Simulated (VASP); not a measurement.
# K2BaTaO6 (a cell with a defect) in VASP: single point with PBEsol

Aim: the single point of K2BaTaO6 (a cell with a defect) with PBEsol.

All numbers are computed with VASP 6.6.1; they aren't measurements. Logs are shortened: lines on timing, memory, paths and dates and some standing lists are left out, and cuts for length are marked.

**1. The cell of the first run**

The cell holds a defect, 10 atoms: a = 7.971 Å, b = 3.985 Å, c = 3.985 Å, α = 90.00°, β = 90.00°, γ = 90.00°.

**2. Single point, PBEsol**

The input, INCAR:

```
PREC     = Accurate       # precision mode
ENCUT    = 640            # plane-wave cutoff, eV
EDIFF    = 1E-6           # SCF threshold, eV
ISMEAR   = -1             # smearing method
SIGMA    = 0.05           # smearing width, eV
LREAL    = False          # projectors in reciprocal space
LASPH    = True           # aspherical terms in the spheres
NELM     = 300            # most SCF steps
ALGO     = All            # electronic algorithm
ISIF     = 2              # what is computed and relaxed
LWAVE    = False          # write WAVECAR
LCHARG   = False          # write CHGCAR
GGA      = PS             # functional
NBANDS   = 48             # bands
NELECT   = 78.0         
GGA_COMPAT= False        
ISEARCH  = 1
```

The input, KPOINTS:

```
Automatic mesh
0
Gamma
  1 1 1
```

The input, POSCAR:

```
K2BaTaO6
1.0
    7.9708780000      0.0000000000      0.0000000000
    0.0000000000      3.9854390000      0.0000000000
    0.0000000000      0.0000000000      3.9854390000
K Ba Ta O
2 1 1 6
Direct
    0.0012060000      0.9917360000      0.0009950000
    0.5059250000      0.9951880000      0.9862530000
    0.2503650000      0.4956180000      0.5210410000
    0.7533290000      0.5008870000      0.5105990000
    0.2506700000      0.4933050000      0.9924750000
    0.7464230000      0.4938100000      0.9996800000
    0.0041590000      0.4973050000      0.5061830000
    0.5028090000      0.4884080000      0.4913000000
    0.2527100000      0.9946130000      0.4955070000
    0.7534050000      0.9911330000      0.4993350000
```

Potentials or basis: VASP PAW PBE potentials, release 64 (K_sv, Ba_sv, Ta_pv, O).

Run with:

```sh
$ cat potpaw_PBE.64/K_sv/POTCAR potpaw_PBE.64/Ba_sv/POTCAR potpaw_PBE.64/Ta_pv/POTCAR potpaw_PBE.64/O/POTCAR > POTCAR
$ mpirun -np 4 vasp_gam > vasp.out
```

OUTCAR:

```text
PREC = Accurate
   ENCUT = 640
   EDIFF = 1E-6
   ISMEAR = -1
   LREAL = False
   LASPH = True
   NELM = 300
   ISIF = 2
   GGA = PS
   NELECT = 78.0

 ion  position               nearest neighbor table
   1  0.001  0.992  0.001-   7 2.79  10 2.80  10 2.81   5 2.81   9 2.81   7 2.82   7 2.82   5 2.82
                             6 2.84   9 2.84   7 2.85   6 2.85   3 3.39   4 3.40   3 3.41   4 3.44
   2  0.506  0.995  0.986-   6 2.76  10 2.77   6 2.77   8 2.78   9 2.81   8 2.81   8 2.82  10 2.84
                             5 2.84   8 2.85   5 2.85   9 2.86   4 3.37   4 3.40   3 3.40   3 3.40
   3  0.250  0.496  0.521-   5 1.88   7 1.96   9 1.99   9 2.00   8 2.02   5 2.11   1 3.39   2 3.40
                             2 3.40   1 3.41   1 3.49   1 3.50   2 3.56   2 3.56   4 3.96   4 4.01
   4  0.753  0.501  0.511-   6 1.95  10 1.95   8 2.00   7 2.00  10 2.03   6 2.04   2 3.37   2 3.40
                             1 3.40   1 3.44   1 3.44   2 3.48   1 3.49   2 3.51   3 3.96   3 4.01
   5  0.251  0.493  0.992-   3 1.88   3 2.11   1 2.81   1 2.82   2 2.84   2 2.85
   6  0.746  0.494  1.000-   4 1.95   4 2.04   2 2.76   2 2.77   1 2.84   1 2.85
   7  0.004  0.497  0.506-   3 1.96   4 2.00   1 2.79   1 2.82   1 2.82   1 2.85
   8  0.503  0.488  0.491-   4 2.00   3 2.02   2 2.78   2 2.81   2 2.82   2 2.85
   9  0.253  0.995  0.496-   3 1.99   3 2.00   2 2.81   1 2.81   1 2.84   2 2.86
  10  0.753  0.991  0.499-   4 1.95   4 2.03   2 2.77   1 2.80   1 2.81   2 2.84

  LATTYP: Found a simple tetragonal cell.
 ALAT       =     3.9854390000
 C/A-ratio  =     2.0000000000

  Lattice vectors:

 A1 = (   0.0000000000,   3.9854390000,   0.0000000000)
 A2 = (   0.0000000000,   0.0000000000,   3.9854390000)
 A3 = (   7.9708780000,   0.0000000000,   0.0000000000)

Analysis of symmetry for initial positions (statically):
=====================================================================
 Subroutine PRICEL returns:
 Original cell was already a primitive cell.

 Routine SETGRP: Setting up the symmetry group for a
 simple tetragonal supercell.

 Subroutine GETGRP returns: Found  1 space group operations
 (whereof  1 operations were pure point group operations)
 out of a pool of 16 trial point group operations.

The static configuration has the point symmetry C_1 .

Analysis of symmetry for dynamics (positions and initial velocities):
=====================================================================
 Subroutine PRICEL returns:
 Original cell was already a primitive cell.

 Routine SETGRP: Setting up the symmetry group for a
 simple tetragonal supercell.

 Subroutine GETGRP returns: Found  1 space group operations
 (whereof  1 operations were pure point group operations)
 out of a pool of 16 trial point group operations.

The dynamic configuration has the point symmetry C_1 .

 Subroutine INISYM returns: Found  1 space group operations
 (whereof  1 operations are pure point group operations),
 and found     1 'primitive' translations

----------------------------------------------------------------------------------------

                                     Primitive cell

  volume of cell :     126.6072

  direct lattice vectors                    reciprocal lattice vectors
     7.970878000  0.000000000  0.000000000     0.125456694  0.000000000  0.000000000
     0.000000000  3.985439000  0.000000000     0.000000000  0.250913387  0.000000000
     0.000000000  0.000000000  3.985439000     0.000000000  0.000000000  0.250913387

  length of vectors
     7.970878000  3.985439000  3.985439000     0.125456694  0.250913387  0.250913387

  position of ions in fractional coordinates (direct lattice)
     0.001206000  0.991736000  0.000995000
     0.505925000  0.995188000  0.986253000
     0.250365000  0.495618000  0.521041000
     0.753329000  0.500887000  0.510599000
     0.250670000  0.493305000  0.992475000
     0.746423000  0.493810000  0.999680000
     0.004159000  0.497305000  0.506183000
     0.502809000  0.488408000  0.491300000
     0.252710000  0.994613000  0.495507000
     0.753405000  0.991133000  0.499335000

  ion indices of the primitive-cell ions
   primitive index   ion index
                 1           1
                 2           2
                 3           3
                 4           4
                 5           5
                 6           6
                 7           7
                 8           8
                 9           9
                10          10

----------------------------------------------------------------------------------------

 KPOINTS: Automatic mesh

Automatic generation of k-mesh.
 Grid dimensions read from file:
 generate k-points for:    1    1    1

 Generating k-lattice:

  Cartesian coordinates                     Fractional coordinates (reciprocal lattice)
     0.125456694  0.000000000  0.000000000     1.000000000  0.000000000  0.000000000
     0.000000000  0.250913387  0.000000000     0.000000000  1.000000000  0.000000000
     0.000000000  0.000000000  0.250913387     0.000000000  0.000000000  1.000000000

  Length of vectors
     0.125456694  0.250913387  0.250913387

  Shift w.r.t. Gamma in fractional coordinates (k-lattice)
     0.000000000  0.000000000  0.000000000

 Subroutine IBZKPT returns following result:
 ===========================================

 Found      1 irreducible k-points:

 Following reciprocal coordinates:
            Coordinates               Weight
  0.000000  0.000000  0.000000      1.000000
   k-points           NKPTS =      1   k-points in BZ     NKDIM =      1   number of bands    NBANDS=     48
   number of dos      NEDOS =    301   number of ions     NIONS =     10
   total plane-waves  NPLWV =  90720
   dimension x,y,z NGX =    70 NGY =   36 NGZ =   36
   dimension x,y,z NGXF=   140 NGYF=   72 NGZF=   72
   ions per type =               2   1   1   6
   NGX,Y,Z   is equivalent  to a cutoff of  14.60, 15.02, 15.02 a.u.
   NGXF,Y,Z  is equivalent  to a cutoff of  29.20, 30.03, 30.03 a.u.
 SYSTEM =  unknown system
   PREC   = accura    normal or accurate (medium, high low for compatibility)
   ISTART =      0    job   : 0-new  1-cont  2-samecut
   ICHARG =      2    charge: 1-file 2-atom 10-const
   ISPIN  =      1    spin polarized calculation?
   LNONCOLLINEAR =      F non collinear calculations
   LSORBIT =      F    spin-orbit coupling
   LASPH  =      T    aspherical Exc in radial PAW
   ENCUT  =  640.0 eV  47.04 Ry    6.86 a.u.  16.44  8.22  8.22*2*pi/ulx,y,z
   NELM   =    300;   NELMIN=  2; NELMDL= -5     # of ELM steps
   EDIFF  = 0.1E-05   stopping-criterion for ELM
   LREAL  =      F    real-space projection
   EDIFFG = 0.1E-04   stopping-criterion for IOM
   NSW    =      0    number of steps for IOM
   IBRION =     -1    ionic relax: 0-MD 1-quasi-New 2-CG
   NFREE  =      0    steps in history (QN), initial steepest desc. (CG)
   ISIF   =      2    stress and relaxation
   ISYM   =      2    0-nonsym 1-usesym 2-fastsym
   POTIM  = 0.5000    time-step for ionic-motion
   TEBEG  =    0.0;   TEEND  =   0.0 temperature during run
   PSTRESS=    0.0 pullay stress
   NELECT =      78.0000    total number of electrons
   NUPDOWN=      -1.0000    fix difference up-down
   EMIN   =  10.00;   EMAX   =-10.00  energy-range for DOS
   EFERMI =   0.00;   METHOD = LEGACY
   ISMEAR =    -1;   SIGMA  =   0.05  broadening in eV -4-tet -1-fermi 0-gaus
   EFERMI_NEDOS =   21; number of points for ismear=-14 and -15
   IALGO  =     58    algorithm
   IMIX   =      4    mixing-type and parameters
     AMIX     =   0.40;   BMIX     =  1.00
     AMIX_MAG =   1.60;   BMIX_MAG =  1.00
  volume/ion in A,a.u.               =      12.66        85.44
  Fermi-wavevector in a.u.,A,eV,Ry     =   1.393008  2.632403 26.401705  1.940471
  Thomas-Fermi vector in A             =   2.516695
   LORBIT       =      0    0 simple, 1 ext, 2 COOP (PROOUT), +10 PAW based schemes
   GGA     = PS    functional components
   LHFCALC =     F    Hartree Fock is set to
   AEXX    =    0.0000 exact exchange contribution
   IVDW    =     0    specifies the selected vdW correction
   LEPSILON=     F    determine dielectric tensor
   LRPA    =     F    only Hartree local field effects (RPA)
 non-spin polarized calculation
  energy-cutoff  :      640.00
  volume of cell :      126.61
 maximum number of plane-waves:      2343
 NGX is ok and might be reduce to    70

 number of electron      78.0000006 magnetization

 Free energy of the ion-electron system (eV)
  ---------------------------------------------------
  ext. energy  EPLUGINS =         0.00000000
  ---------------------------------------------------
  free energy    TOTEN  =       -25.97948691 eV

  energy without entropy =      -25.76819066  energy(sigma->0) =      -25.87383879

 E-fermi :   6.2346     XC(G=0): -11.4221

 val. band max:        6.2350223772   @ k =   0.0000   0.0000   0.0000
 cond. band min:       6.2541089644   @ k =   0.0000   0.0000   0.0000
 fundamental gap:      0.0190865872
 Fermi energy:         6.2346165783

 k-point     1 :       0.0000    0.0000    0.0000
  band No.  band energies     occupation
      1     -29.9032      2.00000
      2     -29.3897      2.00000
      3     -29.3029      2.00000
      4     -26.7761      2.00000
      5     -26.5534      2.00000
      6     -24.7292      2.00000
[... 40 lines left out ...]
     47      10.1271      0.00000
     48      10.2123      0.00000

------------------------ aborting loop because EDIFF is reached ----------------------------------------

  FORCE on cell =-STRESS in cart. coord.  units (eV):
  Direction    XX          YY          ZZ          XY          YZ          ZX
  --------------------------------------------------------------------------------------
  -------------------------------------------------------------------------------------
  Total       53.2847569     94.8716516     95.6577623     -0.3345111     -0.3539686     -0.7433050
  in kB      674.3029760   1200.5729357   1210.5209358     -4.2331397     -4.4793694     -9.4063074
  external PRESSURE =    1028.4656158 kB  Pullay stress =       0.0000000 kB

 VOLUME and BASIS-vectors are now :
 -----------------------------------------------------------------------------
  energy-cutoff  :      640.00
  volume of cell :      126.61
      direct lattice vectors                 reciprocal lattice vectors
     7.970878000  0.000000000  0.000000000     0.125456694  0.000000000  0.000000000
     0.000000000  3.985439000  0.000000000     0.000000000  0.250913387  0.000000000
     0.000000000  0.000000000  3.985439000     0.000000000  0.000000000  0.250913387

 POSITION                                       TOTAL-FORCE (eV/Angst)
 -----------------------------------------------------------------------------------
      0.00961      3.95250      0.00397        -1.632645      0.045067      0.002272
      4.03267      3.96626      3.93065         1.782377      0.048452      0.232556
      1.99563      1.97526      2.07658        -1.484447      1.757801      5.988323
      6.00469      1.99625      2.03496         1.538447      2.059223      4.480712
      1.99806      1.96604      3.95545         0.817507     -0.968403      6.571335
      5.94965      1.96805      3.98416        -1.677350     -0.642026     -0.749420
      0.03315      1.98198      2.01736       -11.112976     -1.121093     -3.989419
      4.00783      1.94652      1.95805         9.033437     -1.415046     -4.053969
      2.01432      3.96397      1.97481         2.382164      0.443410     -7.953919
      6.00530      3.95010      1.99007         0.353487     -0.207386     -0.528470
 -----------------------------------------------------------------------------------
    total drift:                               -0.002250     -0.001647      0.006075

  FREE ENERGIE OF THE ION-ELECTRON SYSTEM (eV)
  ---------------------------------------------------
  free  energy   TOTEN  =       -25.9794869101 eV

  energy  without entropy=      -25.7681895844  energy(sigma->0) =      -25.87383825
```

Wall time 1.9 min (4 MPI ranks of Intel Xeon Platinum 8259CL at 2.50GHz (Skylake/Cascade Lake), shared host); peak memory 0.17 GiB.

Results:

| Property | Result |
| --- | --- |
| Free energy | -25.9795 eV |
| Largest force | 11.860 eV/Å |

Forces on the atoms (eV/Å):
```
K    -1.633   0.045   0.002
K     1.782   0.048   0.233
Ba   -1.484   1.758   5.988
Ta    1.538   2.059   4.481
O     0.818  -0.968   6.571
O    -1.677  -0.642  -0.749
O   -11.113  -1.121  -3.989
O     9.033  -1.415  -4.054
O     2.382   0.443  -7.954
O     0.353  -0.207  -0.528
```

Levels at points of the mesh, in eV from the Fermi level:
| k point | band 34 | band 35 | band 36 | band 37 | band 38 | band 39 | band 40 | band 41 | band 42 | band 43 |
| --- | --- | --- | --- | --- | --- | --- | --- | --- | --- | --- |
| (0.00, 0.00, 0.00) | -3.85 | -2.70 | -2.63 | -1.00 | -0.13 | 0.00 | 0.02 | 0.09 | 0.20 | 1.44 |

Caveat: the k points lie up to 1.58 Å⁻¹ apart, too coarse for converged energies, forces and pressures; the cell carries a net charge on a neutralising background, which shifts energy and pressure; the cell is charged against a uniform background, so pressure and absolute levels hang on convention; the PAW data sets were made with another functional, which shifts forces and pressure a little; spin-orbit coupling is left out, which moves the levels of the heavy elements.
